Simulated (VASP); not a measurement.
# NaCl (Fm-3m) in VASP: single point with PBE

Aim: the single point of NaCl with PBE.

Program: VASP 6.6.1. These are calculated values, not measurements. Logs are shortened: lines on timing, memory, paths and dates and some standing lists are left out, and cuts for length are marked.

## (1) The cell of the first run

Symmetry: Fm-3m, No. 225, cubic system. Conventional cell: a = 5.204 Å, b = 5.204 Å, c = 5.204 Å, α = 90.00°, β = 90.00°, γ = 90.00°. Within 3.4 Å of Na (site symmetry m-3m) lie 6 Cl at 2.60 Å. Cl (site symmetry m-3m) has 6 Na at 2.60 Å within 3.4 Å.

## (2) Single point, PBE

Input file INCAR:

```
PREC = Accurate
ENCUT = 500
EDIFF = 1E-6
ISMEAR = 0
SIGMA = 0.02
LREAL = False
LASPH = True
NELM = 120
ALGO = Normal
ISIF = 2
LWAVE = False
LCHARG = False
GGA = PE
NBANDS = 14
GGA_COMPAT = False
```

Input file KPOINTS:

```
Automatic mesh
0
Gamma
  8 8 8
```

Input file POSCAR:

```
NaCl
1.0
    0.0000000000      2.6019231010      2.6019231010
    2.6019231010      0.0000000000      2.6019231010
    2.6019231010      2.6019231010      0.0000000000
Na Cl
1 1
Direct
    0.0000000000      0.0000000000      0.0000000000
    0.5000000000      0.5000000000      0.5000000000
```

Potentials or basis: VASP PAW PBE potentials, release 64 (Na_pv, Cl).

Launch:

```
$ cat potpaw_PBE.64/Na_pv/POTCAR potpaw_PBE.64/Cl/POTCAR > POTCAR
$ mpirun -np 1 vasp_std > vasp.out
```

OUTCAR:

```text
PREC = Accurate
   ENCUT = 500
   EDIFF = 1E-6
   ISMEAR = 0
   LREAL = False
   LASPH = True
   NELM = 120
   ISIF = 2
   GGA = PE

 ion  position               nearest neighbor table
   1  0.000  0.000  0.000-   2 2.60   2 2.60   2 2.60   2 2.60   2 2.60   2 2.60
   2  0.500  0.500  0.500-   1 2.60   1 2.60   1 2.60   1 2.60   1 2.60   1 2.60

  LATTYP: Found a face centered cubic cell.
 ALAT       =     5.2038462020

  Lattice vectors:

 A1 = (   0.0000000000,   2.6019231010,   2.6019231010)
 A2 = (   2.6019231010,   0.0000000000,   2.6019231010)
 A3 = (   2.6019231010,   2.6019231010,   0.0000000000)

Analysis of symmetry for initial positions (statically):
=====================================================================
 Subroutine PRICEL returns:
 Original cell was already a primitive cell.

 Routine SETGRP: Setting up the symmetry group for a
 face centered cubic supercell.

 Subroutine GETGRP returns: Found 48 space group operations
 (whereof 48 operations were pure point group operations)
 out of a pool of 48 trial point group operations.

The static configuration has the point symmetry O_h .

Analysis of symmetry for dynamics (positions and initial velocities):
=====================================================================
 Subroutine PRICEL returns:
 Original cell was already a primitive cell.

 Routine SETGRP: Setting up the symmetry group for a
 face centered cubic supercell.

 Subroutine GETGRP returns: Found 48 space group operations
 (whereof 48 operations were pure point group operations)
 out of a pool of 48 trial point group operations.

The dynamic configuration has the point symmetry O_h .

 Subroutine INISYM returns: Found 48 space group operations
 (whereof 48 operations are pure point group operations),
 and found     1 'primitive' translations

----------------------------------------------------------------------------------------

                                     Primitive cell

  volume of cell :      35.2301

  direct lattice vectors                    reciprocal lattice vectors
     0.000000000  2.601923101  2.601923101    -0.192165556  0.192165556  0.192165556
     2.601923101  0.000000000  2.601923101     0.192165556 -0.192165556  0.192165556
     2.601923101  2.601923101  0.000000000     0.192165556  0.192165556 -0.192165556

  length of vectors
     3.679674938  3.679674938  3.679674938     0.332840507  0.332840507  0.332840507

  position of ions in fractional coordinates (direct lattice)
     0.000000000  0.000000000  0.000000000
     0.500000000  0.500000000  0.500000000

  ion indices of the primitive-cell ions
   primitive index   ion index
                 1           1
[... 86 lines left out ...]
   EMIN   =  10.00;   EMAX   =-10.00  energy-range for DOS
   EFERMI =   0.00;   METHOD = LEGACY
   ISMEAR =     0;   SIGMA  =   0.02  broadening in eV -4-tet -1-fermi 0-gaus
   EFERMI_NEDOS =   21; number of points for ismear=-14 and -15
   IALGO  =     38    algorithm
   IMIX   =      4    mixing-type and parameters
     AMIX     =   0.40;   BMIX     =  1.00
     AMIX_MAG =   1.60;   BMIX_MAG =  1.00
  volume/ion in A,a.u.               =      17.62       118.87
  Fermi-wavevector in a.u.,A,eV,Ry     =   1.203593  2.274461 19.709897  1.448637
  Thomas-Fermi vector in A             =   2.339342
   LORBIT       =      0    0 simple, 1 ext, 2 COOP (PROOUT), +10 PAW based schemes
   GGA     = PE    functional components
   LHFCALC =     F    Hartree Fock is set to
   AEXX    =    0.0000 exact exchange contribution
   IVDW    =     0    specifies the selected vdW correction
   LEPSILON=     F    determine dielectric tensor
   LRPA    =     F    only Hartree local field effects (RPA)
 non-spin polarized calculation
 Gauss-broadening in eV      SIGMA  =   0.02
  energy-cutoff  :      500.00
  volume of cell :       35.23
 maximum number of plane-waves:       934
   NGX = 13   NGY = 13   NGZ = 13

 number of electron      14.0000009 magnetization

 Free energy of the ion-electron system (eV)
  ---------------------------------------------------
  ext. energy  EPLUGINS =         0.00000000
  ---------------------------------------------------
  free energy    TOTEN  =        -6.45623693 eV

  energy without entropy =       -6.45623693  energy(sigma->0) =       -6.45623693

 E-fermi :   1.0196     XC(G=0):  -9.2502

 val. band max:        0.9274981364   @ k =   0.0000   0.0000   0.0000
 cond. band min:       7.1474448648   @ k =   0.0000   0.0000   0.0000
 fundamental gap:      6.2199467284
 Fermi energy:         1.0196009500

 k-point     1 :       0.0000    0.0000    0.0000
  band No.  band energies     occupation
      1     -19.5586      2.00000
      2     -19.5586      2.00000
      3     -19.5586      2.00000
      4     -12.4241      2.00000
      5       0.9275      2.00000
      6       0.9275      2.00000
      7       0.9275      2.00000
      8       7.1474      0.00000
      9      12.1880      0.00000
     10      12.1880      0.00000
     11      12.1880      0.00000
     12      14.7025      0.00000
     13      14.7025      0.00000
     14      16.7115      0.00000
[... 377 lines left out ...]
      1     -19.6295      2.00000
      2     -19.5806      2.00000
      3     -19.5700      2.00000
      4     -11.6959      2.00000
      5      -1.4733      2.00000
      6      -0.2277      2.00000
      7       0.2840      2.00000
      8       9.8316      0.00000
      9      11.2321      0.00000
     10      12.4151      0.00000
     11      13.5141      0.00000
     12      16.5138      0.00000
     13      18.2591      0.00000
     14      19.1090      0.00000

 [... further k-points ...]

------------------------ aborting loop because EDIFF is reached ----------------------------------------

  FORCE on cell =-STRESS in cart. coord.  units (eV):
  Direction    XX          YY          ZZ          XY          YZ          ZX
  --------------------------------------------------------------------------------------
  -------------------------------------------------------------------------------------
  Total        2.6396312      2.6396312      2.6396312      0.0000000      0.0000000      0.0000000
  in kB      120.0440022    120.0440022    120.0440022      0.0000000      0.0000000      0.0000000
  external PRESSURE =     120.0440022 kB  Pullay stress =       0.0000000 kB

 VOLUME and BASIS-vectors are now :
 -----------------------------------------------------------------------------
  energy-cutoff  :      500.00
  volume of cell :       35.23
      direct lattice vectors                 reciprocal lattice vectors
     0.000000000  2.601923101  2.601923101    -0.192165556  0.192165556  0.192165556
     2.601923101  0.000000000  2.601923101     0.192165556 -0.192165556  0.192165556
     2.601923101  2.601923101  0.000000000     0.192165556  0.192165556 -0.192165556

 POSITION                                       TOTAL-FORCE (eV/Angst)
 -----------------------------------------------------------------------------------
      0.00000      0.00000      0.00000         0.000000      0.000000      0.000000
      2.60192      2.60192      2.60192         0.000000     -0.000000     -0.000000
 -----------------------------------------------------------------------------------
    total drift:                                0.000000      0.000000      0.000000

  FREE ENERGIE OF THE ION-ELECTRON SYSTEM (eV)
  ---------------------------------------------------
  free  energy   TOTEN  =        -6.4562369300 eV

  energy  without entropy=       -6.4562369300  energy(sigma->0) =       -6.45623693
```

It took 18 s on 1 thread of Intel Xeon 8481C, shared host; peak memory 0.15 GiB.

Results:

```
Free energy            : -6.4562 eV
Pressure               : 12.0 GPa
Band gap on the k mesh : 6.22 eV
```

Caveat: the cell stands under pressure. PBE gaps usually lie below the measured ones, often by a third to a half.
